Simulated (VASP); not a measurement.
A run of VASP 6.6.1:

Contents of INCAR:

```
SYSTEM = ReC6
PREC = Accurate ; ENCUT = 600
EDIFF = 1E-6 ; ISMEAR = 0
SIGMA = 0.1 ; LREAL = .False.
LASPH = .True. ; NELM = 120
ALGO = Normal ; ISIF = 2
LWAVE = .False. ; LCHARG = .False.
GGA = PE ; NBANDS = 24
GGA_COMPAT = .False.
```

KPOINTS

```
regular mesh
0
Gamma
  4 4 4
  0 0 0
```

Contents of POSCAR:

```
ReC6
1.0
   -3.1500903700      3.1500903700      3.1500903700
    3.1500903700     -3.1500903700      3.1500903700
    3.1500903700      3.1500903700     -3.1500903700
Re C
1 6
Direct
    0.0000000000      0.0000000000      0.0000000000
    0.7106712500      0.7106712500      0.0000000000
    0.2893287500      0.2893287500      0.0000000000
    0.0000000000      0.2893287500      0.2893287500
    0.0000000000      0.7106712500      0.7106712500
    0.7106712500      0.0000000000      0.7106712500
    0.2893287500      0.0000000000      0.2893287500
```

Potentials or basis: VASP PAW PBE potentials, release 64 (Re, C).

Launch:

```console
$ cat potpaw_PBE.64/Re/POTCAR potpaw_PBE.64/C/POTCAR > POTCAR
$ mpirun -np 1 vasp_std > vasp.out
```

Hardware: 1 thread of Intel Xeon 8481C (shared host).

Problem. How long does it take, and how much memory?

Solution. Run time: 46 s on 1 thread of Intel Xeon 8481C (shared host), peak memory 0.32 GiB. Counts: scf iterations 14, k points 8.
